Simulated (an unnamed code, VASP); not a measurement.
One calculation of AlGaAs2, two programs

```xyz
4
Lattice="4.0592 0.0000 0.0000 0.0000 4.0592 0.0000 0.0000 0.0000 5.7309" Properties=species:S:1:pos:R:3 pbc="T T T"
Al    2.0296    2.0296    2.8655
Ga    0.0000    0.0000    0.0000
As    2.0296    0.0000    1.4418
As    0.0000    2.0296    4.2891
```

Alike in both runs: functional PBE; k mesh 8 × 8 × 6; no spin polarisation.

The unnamed code relaxed the structure, and its values are those at the end. VASP's run is a single point on that final structure, the one shown.

|  | VASP | unnamed code |
| --- | --- | --- |
| version | VASP 6.6.1 | unnamed code |
| potentials or method | VASP PAW PBE potentials, release 64 (Al, Ga_d, As), cutoff 500 eV | scalar-relativistic, plane waves, PAW |
| occupations | gaussian, width 0.01 eV | fixed |
| valence electrons in the cell | 26 | 46 |

|  | VASP | unnamed code | unnamed code less VASP |
| --- | --- | --- | --- |
| gap on the k mesh at the Fermi level (eV) | 0.86 | 0.86 | -0.002 |
| least direct gap on the mesh (eV) | 0.86 | 0.86 | -0.002 |
| pressure (GPa) | 0.2 | 0.0 | -0.16 |

VASP's potentials hold 26 valence electrons a cell and the unnamed code's 46, so a difference there can come from the potentials and not from the codes.

Cost of the runs:

- unnamed code: 63 s of wall time on 1 thread of an Intel Xeon Platinum 8259CL (Skylake/Cascade Lake), started by `dft run input.yaml --threads 1 --pin off --max-ram 3072MiB --backend cpu --events-out ev --progress --plain --runs-dir out`.

Each time is that of a single run on a shared host, so it is rough. The unnamed code's time covers its whole relaxation, of 4 steps. The unnamed code was a development build.
